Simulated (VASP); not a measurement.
# Cu2O: single point with r2SCAN

Cu2O:

```xyz
3
Lattice="0.0000 2.5465 2.5465 2.5465 0.0000 2.5465 2.5465 2.5465 0.0000" Properties=species:S:1:pos:R:3 pbc="T T T"
O     0.0000    0.0000    0.0000
Cu    1.2733    1.2733    1.2733
Cu    3.8198    3.8198    3.8198
```

* Program: VASP 6.6.1
* Task: single point
* Functional: r2SCAN
* Potentials or basis: VASP PAW PBE potentials, release 64 (O, Cu)
* Cutoff: 660 eV
* k mesh: 8 × 8 × 8
* Occupations: fermi-dirac, width 0.02 eV
* Spin: no spin polarisation
* Dipole correction: no
* Further INCAR settings: ALGO = Normal; EDIFF = 1e-06; NBANDS = 21

```json
{"Pressure": "0.4 GPa", "Band gap on the k mesh": "zero (bands 14 and 15 overlap by 0.07 eV)"}
```

Levels at points of the mesh, in eV from the Fermi level:
| k point | band 12 | band 13 | band 14 | band 15 | band 16 | band 17 |
| --- | --- | --- | --- | --- | --- | --- |
| (0.00, 0.00, 0.00) | -0.38 | -0.06 | -0.06 | -0.06 | 8.49 | 8.49 |
| (0.50, 0.00, 0.00) | -1.24 | 0.02 | 0.02 | 1.25 | 4.18 | 9.59 |
| (0.50, 0.50, 0.00) | -0.83 | -0.61 | -0.41 | 2.65 | 5.81 | 6.89 |

Wall time 3.3 min on 1 thread of Intel Xeon 8259CL, with other jobs on the host, peak memory 0.18 GiB.

Caveat: the structure was generated, so it needn't be the stable form of Cu2O; semilocal functionals underestimate gaps, and a narrow one can read as zero; the PAW data sets were made with another functional, which shifts forces and pressure a little. With open d or f shells a metallic result of r2SCAN can be an artefact of self-interaction; +U or a hybrid may open a gap.
